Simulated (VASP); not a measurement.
A run of VASP 6.6.1 is set up as follows.

INCAR

```
PREC     = Accurate       # precision mode
ENCUT    = 500            # plane-wave cutoff, eV
EDIFF    = 1E-6           # SCF threshold, eV
ISMEAR   = 1              # smearing method
SIGMA    = 0.01           # smearing width, eV
LREAL    = F              # projectors in reciprocal space
LASPH    = T              # aspherical terms in the spheres
NELM     = 200            # most SCF steps
ALGO     = Normal         # electronic algorithm
ISIF     = 2              # what is computed and relaxed
LWAVE    = F              # write WAVECAR
LCHARG   = F              # write CHGCAR
ISPIN    = 2              # spin polarisation
MAGMOM   = 3.22 3.22      # initial moments
LORBIT   = 11             # projections on sites
NUPDOWN  = 7.2            # fixed moment
LMAXMIX  = 4              # l up to which the mixer works
NBANDS   = 23             # bands
GGA_COMPAT= F
```

KPOINTS

```
Automatic mesh
0
Gamma
  6 6 3
  0.5 0.5 0
```

File POSCAR:

```
Cr
1.0
    1.1470510000     -2.4670250000      0.0000000000
    1.1470510000      2.4670250000      0.0000000000
    0.0000000000      0.0000000000      4.0643110000
Cr
2
Direct
    0.1294670000      0.8705330000      0.7500000000
    0.8705330000      0.1294670000      0.2500000000
```

Potentials or basis: VASP PAW LDA potentials, release 64 (Cr_pv).

The run is started by

```console
$ cat potpaw_LDA.64/Cr_pv/POTCAR > POTCAR
$ mpirun -np 1 vasp_std > vasp.out
```

Q: Predict the pressure.

A: 70.5 GPa.

Q: Estimate the largest force.

A: 0.725 eV/Å.

Stress tensor (GPa, compression positive):
```
103.34   0.00   0.00
  0.00  45.92   0.00
  0.00   0.00  62.15
```

Caveat: the k points lie up to 0.52 Å⁻¹ apart; the total moment is fixed, so each spin has its own Fermi level and the state may be an excited one.

The LDA single point behind this (2 atoms in its input) took 22 s on one MPI rank of Intel Xeon (Emerald Rapids). The host was shared with other jobs.
